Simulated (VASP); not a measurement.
# MgSnO2 (I4mm) in VASP: notebook

The runs below take MgSnO2 through relaxation of shape and atoms at fixed volume, with PBE.

Program: VASP 6.6.1. These are calculated values, not measurements. Logs are shortened: lines on timing, memory, paths and dates and some standing lists are left out, and cuts for length are marked.

## (1) The cell of the first run

It takes space group I4mm (No. 107, tetragonal). The conventional cell has a = 3.781 Å, b = 3.781 Å, c = 8.981 Å, α = 90.00°, β = 90.00°, γ = 90.00°. Within 2.6 Å of Mg (site symmetry 4mm) lie 4 O at 1.99 Å. Sn (site symmetry 4mm) has 4 O at 2.15 Å and 1 Mg at 2.85 Å within 2.9 Å. O (site symmetry 2mm) has 2 Mg at 1.99 Å and 2 Sn at 2.15 Å and 4 O at 2.67 Å within 2.7 Å.

## (2) Relaxation of shape and atoms at fixed volume, PBE (16.05 Å³/atom)

File INCAR:

```
SYSTEM = MgSnO2
PREC = Accurate
ENCUT = 600
EDIFF = 1E-7
ISMEAR = 0
SIGMA = 0.02
LREAL = .False.
LASPH = .True.
NELM = 120
ALGO = Normal
ISIF = 4
LWAVE = .False.
LCHARG = .False.
GGA = PE
IBRION = 2
NSW = 50
EDIFFG = -0.01
GGA_COMPAT = .False.
NELMIN = 4
```

File KPOINTS:

```
Automatic mesh
0
Gamma
  10 10 10
  0 0 0
```

File POSCAR:

```
MgSnO2
1.0
   -1.8904257084      1.8904257084      4.4903153478
    1.8904257084     -1.8904257084      4.4903153478
    1.8904257084      1.8904257084     -4.4903153478
Mg Sn O
1 1 2
Direct
    0.5804847435      0.5804847435      0.0000000000
    0.8976519813      0.8976519813      0.0000000000
    0.0107549349      0.5107549349      0.5000000000
    0.5107549349      0.0107549349      0.5000000000
```

Potentials or basis: VASP PAW PBE potentials, release 64 (Mg, Sn_d, O).

The run is started by

```console
$ cat potpaw_PBE.64/Mg/POTCAR potpaw_PBE.64/Sn_d/POTCAR potpaw_PBE.64/O/POTCAR > POTCAR
$ mpirun -np 1 vasp_std > vasp.out
```

OUTCAR:

```text
SYSTEM = MgSnO2
   PREC = Accurate
   ENCUT = 600
   EDIFF = 1E-7
   ISMEAR = 0
   LREAL = .False.
   LASPH = .True.
   NELM = 120
   ISIF = 4
   GGA = PE
   IBRION = 2
   NSW = 50
   EDIFFG = -0.01
   NELMIN = 4

 ion  position               nearest neighbor table
   1  0.580  0.580  0.000-   3 1.99   4 1.99   4 1.99   3 1.99   2 2.85   2 3.14   2 3.14   2 3.14
                             2 3.14
   2  0.898  0.898  0.000-   4 2.15   3 2.15   3 2.15   4 2.15   1 2.85   1 3.14   1 3.14   1 3.14
                             1 3.14
   3  0.011  0.511  0.500-   1 1.99   1 1.99   2 2.15   2 2.15
   4  0.511  0.011  0.500-   1 1.99   1 1.99   2 2.15   2 2.15

  LATTYP: Found a body centered tetragonal cell.
 ALAT       =     3.7808514168
 C/A-ratio  =     2.3752932093

  Lattice vectors:

 A1 = (  -1.8904257084,   1.8904257084,   4.4903153478)
 A2 = (   1.8904257084,  -1.8904257084,   4.4903153478)
 A3 = (   1.8904257084,   1.8904257084,  -4.4903153478)

Analysis of symmetry for initial positions (statically):
=====================================================================
 Subroutine PRICEL returns:
 Original cell was already a primitive cell.

 Routine SETGRP: Setting up the symmetry group for a
 body centered tetragonal supercell.

 Subroutine GETGRP returns: Found  8 space group operations
 (whereof  8 operations were pure point group operations)
 out of a pool of 16 trial point group operations.

The static configuration has the point symmetry C_4v.

Analysis of symmetry for dynamics (positions and initial velocities):
=====================================================================
 Subroutine PRICEL returns:
 Original cell was already a primitive cell.

 Routine SETGRP: Setting up the symmetry group for a
 body centered tetragonal supercell.

 Subroutine GETGRP returns: Found  8 space group operations
 (whereof  8 operations were pure point group operations)
 out of a pool of 16 trial point group operations.

The dynamic configuration has the point symmetry C_4v.

 Subroutine INISYM returns: Found  8 space group operations
 (whereof  8 operations are pure point group operations),
 and found     1 'primitive' translations

----------------------------------------------------------------------------------------

                                     Primitive cell

  volume of cell :      64.1883

  direct lattice vectors                    reciprocal lattice vectors
    -1.890425708  1.890425708  4.490315348     0.000000000  0.264490690  0.111350754
     1.890425708 -1.890425708  4.490315348     0.264490690  0.000000000  0.111350754
     1.890425708  1.890425708 -4.490315348     0.264490690  0.264490690  0.000000000

  length of vectors
     5.225930600  5.225930600  5.225930600     0.286974416  0.286974416  0.374046321

  position of ions in fractional coordinates (direct lattice)
     0.580484744  0.580484744  0.000000000
     0.897651981  0.897651981  0.000000000
     0.010754935  0.510754935  0.500000000
     0.510754935  0.010754935  0.500000000

  ion indices of the primitive-cell ions
   primitive index   ion index
                 1           1
                 2           2
                 3           3
                 4           4

----------------------------------------------------------------------------------------

 KPOINTS: Automatic mesh

Automatic generation of k-mesh.
 Grid dimensions read from file:
 generate k-points for:   10   10   10

 Generating k-lattice:

  Cartesian coordinates                     Fractional coordinates (reciprocal lattice)
     0.000000000  0.026449069  0.011135075     0.100000000  0.000000000 -0.000000000
     0.026449069  0.000000000  0.011135075     0.000000000  0.100000000 -0.000000000
     0.026449069  0.026449069  0.000000000     0.000000000  0.000000000  0.100000000

  Length of vectors
     0.028697442  0.028697442  0.037404632

  Shift w.r.t. Gamma in fractional coordinates (k-lattice)
     0.000000000  0.000000000  0.000000000

 Subroutine IBZKPT returns following result:
 ===========================================

 Found    102 irreducible k-points:

 Following reciprocal coordinates:
            Coordinates               Weight
  0.000000  0.000000  0.000000      1.000000
  0.100000 -0.000000  0.000000      8.000000
  0.200000 -0.000000  0.000000      8.000000
  0.300000 -0.000000  0.000000      8.000000
  0.400000 -0.000000  0.000000      8.000000
  0.500000 -0.000000  0.000000      4.000000
[... 16 lines left out ...]
  0.300000  0.300000  0.000000      8.000000
  0.400000  0.300000  0.000000     16.000000
 [... further k-points ...]
   k-points           NKPTS =    102   k-points in BZ     NKDIM =    102   number of bands    NBANDS=     18
   number of dos      NEDOS =    301   number of ions     NIONS =      4
   total plane-waves  NPLWV =  74088
   dimension x,y,z NGX =    42 NGY =   42 NGZ =   42
   dimension x,y,z NGXF=    84 NGYF=   84 NGZF=   84
   ions per type =               1   1   2
   NGX,Y,Z   is equivalent  to a cutoff of  13.36, 13.36, 13.36 a.u.
   NGXF,Y,Z  is equivalent  to a cutoff of  26.72, 26.72, 26.72 a.u.
 SYSTEM =  MgSnO2
   PREC   = accura    normal or accurate (medium, high low for compatibility)
   ISTART =      0    job   : 0-new  1-cont  2-samecut
   ICHARG =      2    charge: 1-file 2-atom 10-const
   ISPIN  =      1    spin polarized calculation?
   LNONCOLLINEAR =      F non collinear calculations
   LSORBIT =      F    spin-orbit coupling
   LASPH  =      T    aspherical Exc in radial PAW
   ENCUT  =  600.0 eV  44.10 Ry    6.64 a.u.  10.44 10.44 10.44*2*pi/ulx,y,z
   NELM   =    120;   NELMIN=  4; NELMDL= -5     # of ELM steps
   EDIFF  = 0.1E-06   stopping-criterion for ELM
   LREAL  =      F    real-space projection
   EDIFFG = -.1E-01   stopping-criterion for IOM
   NSW    =     50    number of steps for IOM
   IBRION =      2    ionic relax: 0-MD 1-quasi-New 2-CG
   NFREE  =      1    steps in history (QN), initial steepest desc. (CG)
   ISIF   =      4    stress and relaxation
   ISYM   =      2    0-nonsym 1-usesym 2-fastsym
   POTIM  = 0.5000    time-step for ionic-motion
   TEBEG  =    0.0;   TEEND  =   0.0 temperature during run
   PSTRESS=    0.0 pullay stress
   NELECT =      28.0000    total number of electrons
   NUPDOWN=      -1.0000    fix difference up-down
   EMIN   =  10.00;   EMAX   =-10.00  energy-range for DOS
   EFERMI =   0.00;   METHOD = LEGACY
   ISMEAR =     0;   SIGMA  =   0.02  broadening in eV -4-tet -1-fermi 0-gaus
   EFERMI_NEDOS =   21; number of points for ismear=-14 and -15
   IALGO  =     38    algorithm
   IMIX   =      4    mixing-type and parameters
     AMIX     =   0.40;   BMIX     =  1.00
     AMIX_MAG =   1.60;   BMIX_MAG =  1.00
  volume/ion in A,a.u.               =      16.05       108.29
  Fermi-wavevector in a.u.,A,eV,Ry     =   1.241582  2.346250 20.973740  1.541526
  Thomas-Fermi vector in A             =   2.375974
   LORBIT       =      0    0 simple, 1 ext, 2 COOP (PROOUT), +10 PAW based schemes
   GGA     = PE    functional components
   LHFCALC =     F    Hartree Fock is set to
   AEXX    =    0.0000 exact exchange contribution
   IVDW    =     0    specifies the selected vdW correction
   LEPSILON=     F    determine dielectric tensor
   LRPA    =     F    only Hartree local field effects (RPA)
 conjugate gradient relaxation of ions
 non-spin polarized calculation
 Gauss-broadening in eV      SIGMA  =   0.02
  energy-cutoff  :      600.00
  volume of cell :       64.19
 maximum number of plane-waves:      2171
 NGX is ok and might be reduce to    42

--------------------------------------- Ionic step        1  -------------------------------------------

 number of electron      28.0000001 magnetization

 Free energy of the ion-electron system (eV)
  ---------------------------------------------------
  ext. energy  EPLUGINS =         0.00000000
  ---------------------------------------------------
  free energy    TOTEN  =       -22.56049784 eV

  energy without entropy =      -22.56049784  energy(sigma->0) =      -22.56049784

------------------------ aborting loop because EDIFF is reached ----------------------------------------

  FORCE on cell =-STRESS in cart. coord.  units (eV):
  Direction    XX          YY          ZZ          XY          YZ          ZX
  --------------------------------------------------------------------------------------
  -------------------------------------------------------------------------------------
  Total        3.3031390      3.3031390      2.6139542      0.0000000     -0.0000000      0.0000000
  in kB       82.4482366     82.4482366     65.2457893      0.0000000     -0.0000000      0.0000000
  external PRESSURE =      76.7140875 kB  Pullay stress =       0.0000000 kB
[... 213 lines left out ...]
  energy  without entropy=      -22.5675034785  energy(sigma->0) =      -22.56750348

--------------------------------------- Ionic step        7  -------------------------------------------

 number of electron      28.0000002 magnetization

 Free energy of the ion-electron system (eV)
  ---------------------------------------------------
  ext. energy  EPLUGINS =         0.00000000
  ---------------------------------------------------
  free energy    TOTEN  =       -22.56752401 eV

  energy without entropy =      -22.56752401  energy(sigma->0) =      -22.56752401

 E-fermi :   3.9478     XC(G=0):  -9.3623

 val. band max:        3.8254747627   @ k =  -0.4000   0.4000   0.4000
 cond. band min:       5.8929092459   @ k =   0.5000   0.5000   0.5000
 fundamental gap:      2.0674344833
 Fermi energy:         3.9477799754

 k-point     1 :       0.0000    0.0000    0.0000
  band No.  band energies     occupation
      1     -16.8749      2.00000
      2     -16.5142      2.00000
      3     -16.4974      2.00000
      4     -16.4974      2.00000
      5     -16.4575      2.00000
      6     -14.7367      2.00000
[... 10 lines left out ...]
     17       9.7636      0.00000
     18      10.9238      0.00000
[... 466 lines left out ...]
      2     -16.6981      2.00000
      3     -16.5011      2.00000
      4     -16.4901      2.00000
      5     -16.4414      2.00000
      6     -13.5914      2.00000
[... 10 lines left out ...]
     17       9.6961      0.00000
     18      11.2708      0.00000

 [... further k-points ...]

------------------------ aborting loop because EDIFF is reached ----------------------------------------

  FORCE on cell =-STRESS in cart. coord.  units (eV):
  Direction    XX          YY          ZZ          XY          YZ          ZX
  --------------------------------------------------------------------------------------
  -------------------------------------------------------------------------------------
  Total        2.6951102      2.6951102      2.6973000      0.0000000      0.0000000      0.0000000
  in kB       67.2714900     67.2714900     67.3261493      0.0000000      0.0000000      0.0000000
  external PRESSURE =      67.2897098 kB  Pullay stress =       0.0000000 kB
[... 19 lines left out ...]
  FREE ENERGIE OF THE ION-ELECTRON SYSTEM (eV)
  ---------------------------------------------------
  free  energy   TOTEN  =       -22.5675240142 eV

  energy  without entropy=      -22.5675240142  energy(sigma->0) =      -22.56752401

 reached required accuracy - stopping structural energy minimisation
```

It took 22 min on 1 thread of Intel Xeon 8259CL, shared host; peak memory 0.38 GiB.

Results:

```
Free energy               : -22.5675 eV
Energy gained by relaxing : 1.8 meV/atom
Ionic steps               : 7
Pressure after relaxing   : 6.7 GPa
Band gap on the k mesh    : 2.07 eV (least direct gap 2.19 eV)
```

The path:
| step | energy change (eV) | largest force (eV/Å) | pressure (GPa) | volume (Å³) |
| --- | --- | --- | --- | --- |
| 1 | 0.0000 | 0.4407 | 7.67 | 64.19 |
| 2 | -0.0063 | 0.1504 | 6.57 | 64.19 |
| 3 | -0.0067 | 0.0343 | 6.79 | 64.19 |
| 4 | -0.0069 | 0.0134 | 6.75 | 64.19 |
| 5 | -0.0070 | 0.0205 | 6.74 | 64.19 |
| 6 | -0.0070 | 0.0134 | 6.73 | 64.19 |
| 7 | -0.0070 | 0.0007 | 6.73 | 64.19 |

Final structure:
```
CELL_PARAMETERS angstrom
-1.89753 1.89753 4.45678
1.89753 -1.89753 4.45678
1.89753 1.89753 -4.45678
ATOMIC_POSITIONS crystal
Mg 0.58115 0.58115 0.00000
Sn 0.89598 0.89598 0.00000
O 0.01126 0.51126 0.50000
O 0.51126 0.01126 0.50000
```

Levels at points of the mesh, in eV from the valence-band top:
| k point | band 12 | band 13 | band 14 | band 15 | band 16 | band 17 |
| --- | --- | --- | --- | --- | --- | --- |
| (0.00, 0.00, 0.00) | -1.91 | -1.63 | -1.63 | 3.57 | 5.94 | 5.94 |
| (0.50, 0.00, 0.00) | -3.11 | -2.98 | -0.51 | 3.06 | 5.75 | 7.33 |
| (0.50, 0.50, 0.00) | -1.23 | -1.20 | -1.08 | 3.26 | 5.09 | 5.80 |
| (0.50, 0.50, 0.50) | -1.60 | -1.60 | -0.12 | 2.07 | 6.19 | 7.06 |

Caveat: spin-orbit coupling is left out, which moves the levels of the heavy elements. A k mesh can miss the band edges.

## (3) Relaxation of shape and atoms at fixed volume, PBE (16.58 Å³/atom)

This run uses another cell than the first one, of 16.58 Å³/atom.

File INCAR:

```
PREC = Accurate ; ENCUT = 600
EDIFF = 1E-7 ; ISMEAR = 0
SIGMA = 0.02 ; LREAL = F
LASPH = T ; NELM = 120
ALGO = Normal ; ISIF = 4
LWAVE = F ; LCHARG = F
GGA = PE ; IBRION = 2
NSW = 50 ; EDIFFG = -0.01
GGA_COMPAT = F ; NELMIN = 4
```

File KPOINTS:

```
Automatic mesh
0
Gamma
  10 10 10
```

File POSCAR:

```
MgSnO2
1.0
   -1.9041018908      1.9041018908      4.5719572840
    1.9041018908     -1.9041018908      4.5719572840
    1.9041018908      1.9041018908     -4.5719572840
Mg Sn O
1 1 2
Direct
    0.5794109975      0.5794109975      0.0000000000
    0.8990899758      0.8990899758      0.0000000000
    0.0105728107      0.5105728107      0.5000000000
    0.5105728107      0.0105728107      0.5000000000
```

Potentials or basis: VASP PAW PBE potentials, release 64 (Mg, Sn_d, O).

The run is started by

```console
$ cat potpaw_PBE.64/Mg/POTCAR potpaw_PBE.64/Sn_d/POTCAR potpaw_PBE.64/O/POTCAR > POTCAR
$ mpirun -np 1 vasp_std > vasp.out
```

It took 22 min on 1 thread of Intel Xeon 8259CL, shared host; peak memory 0.39 GiB.

The run converged. Its results:

```
Free energy               : -22.6400 eV
Energy gained by relaxing : 1.8 meV/atom
Ionic steps               : 7
Pressure after relaxing   : 3.9 GPa
Band gap on the k mesh    : 1.96 eV (least direct gap 2.11 eV)
```

Step by step:
| step | energy change (eV) | largest force (eV/Å) | pressure (GPa) | volume (Å³) |
| --- | --- | --- | --- | --- |
| 1 | 0.0000 | 0.4250 | 4.88 | 66.30 |
| 2 | -0.0069 | 0.0996 | 3.85 | 66.30 |
| 3 | -0.0070 | 0.0429 | 3.96 | 66.30 |
| 4 | -0.0073 | 0.0135 | 3.91 | 66.30 |
| 5 | -0.0073 | 0.0162 | 3.90 | 66.30 |
| 6 | -0.0074 | 0.0107 | 3.89 | 66.30 |
| 7 | -0.0074 | 0.0004 | 3.89 | 66.30 |

Final structure:
```
Mg Sn O
1.0
    -1.91185    1.91185    4.53499
     1.91185   -1.91185    4.53499
     1.91185    1.91185   -4.53499
Mg Sn O
1 1 2
Direct
  0.58027 0.58027 0.00000
  0.89735 0.89735 0.00000
  0.01101 0.51101 0.50000
  0.51101 0.01101 0.50000
```

Levels at points of the mesh, in eV from the valence-band top:
| k point | band 10 | band 11 | band 12 | band 13 | band 14 | band 15 | band 16 | band 17 | band 18 |
| --- | --- | --- | --- | --- | --- | --- | --- | --- | --- |
| (0.00, 0.00, 0.00) | -4.58 | -2.46 | -1.83 | -1.57 | -1.57 | 3.45 | 5.95 | 5.95 | 6.96 |
| (0.50, 0.00, 0.00) | -3.58 | -3.36 | -3.02 | -2.89 | -0.47 | 3.08 | 5.56 | 7.28 | 7.91 |
| (0.50, 0.50, 0.00) | -3.34 | -2.92 | -1.17 | -1.14 | -1.03 | 3.30 | 5.04 | 5.84 | 6.51 |
| (0.50, 0.50, 0.50) | -4.65 | -1.71 | -1.55 | -1.55 | -0.15 | 1.96 | 6.11 | 7.00 | 7.00 |

Caveat: spin-orbit coupling is left out, which moves the levels of the heavy elements.
